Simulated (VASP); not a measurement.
Wanted: the native input for a VASP 6.6.1 run.

- Task: relaxation of cell and atoms
- Functional: PBE
- Potentials or basis: VASP PAW PBE potentials, release 64 (Hf_pv, Si, B)
- Cutoff: 500 eV
- k mesh: 5 × 5 × 3
- Occupations: gaussian, width 0.2 eV
- Spin: no spin polarisation
- Dipole correction: no
- Further INCAR settings: ALGO = Normal; EDIFF = 1e-07; IBRION = 2; EDIFFG = -0.08; NSW = 36; ISIF = 3

The structure of HfSi2B4 lies in POSCAR:

```
HfSi2B4
1.0
    4.1767076900      0.0000000000      0.0000000000
   -2.0883538400      3.6171349600      0.0000000000
    0.0000000000      0.0000000000      6.1695794800
Hf Si B
1 2 4
Direct
    0.0000000000      0.0000000000      0.0000000000
    0.0000000000      0.0000000000      0.7129322400
    0.0000000000      0.0000000000      0.2870677600
    0.5000000000      0.0000000000      0.5000000000
    0.0000000000      0.5000000000      0.5000000000
    0.5000000000      0.5000000000      0.5000000000
    0.0000000000      0.0000000000      0.5000000000
```

The cell was generated, and may not be a known phase.

One way to write it, as run:

INCAR

```
SYSTEM = HfSi2B4
ALGO = Normal
EDIFF = 1E-7
EDIFFG = -0.08
ENCUT = 500
GGA = PE
GGA_COMPAT = .FALSE.
IBRION = 2
ISIF = 3
ISMEAR = 0
LASPH = .TRUE.
LCHARG = .FALSE.
LREAL = .FALSE.
LWAVE = .FALSE.
NELM = 120
NELMIN = 4
NSW = 36
PREC = Accurate
SIGMA = 0.2
```

KPOINTS

```
k-points
0
G
  5 5 3
  0 0 0
```

Potentials or basis: VASP PAW PBE potentials, release 64 (Hf_pv, Si, B).

Launch:

```sh
$ cat potpaw_PBE.64/Hf_pv/POTCAR potpaw_PBE.64/Si/POTCAR potpaw_PBE.64/B/POTCAR > POTCAR
$ mpirun -np 1 vasp_std > vasp.out
```

It gave:

- Relaxed volume: 14.39 Å³/atom
- Relaxed cell: a = 3.364 Å, b = 3.364 Å, c = 10.279 Å, α = 90.00°, β = 90.00°, γ = 120.00°
- Space group after relaxing (to 0.1 Å): P6/mmm (No. 191)
- Energy gained by relaxing: 4837.4 meV/atom
- Ionic steps: 23
- Pressure after relaxing: 0.2 GPa
- Largest force after relaxing: 0.033 eV/Å
- Band gap on the k mesh: zero (bands 15 and 16 overlap by 2.43 eV)

Caveat: a cell axis changed by over 15 % at a fixed basis, so the end point is rough; spin-orbit coupling is left out, which moves the levels of the heavy elements; the relaxation stopped at a loose force limit of 0.08 eV/Å, so its end isn't a converged minimum.

Wall time 8.8 min on 1 thread of Intel Xeon 8481C, on a shared host, peak memory 0.22 GiB.
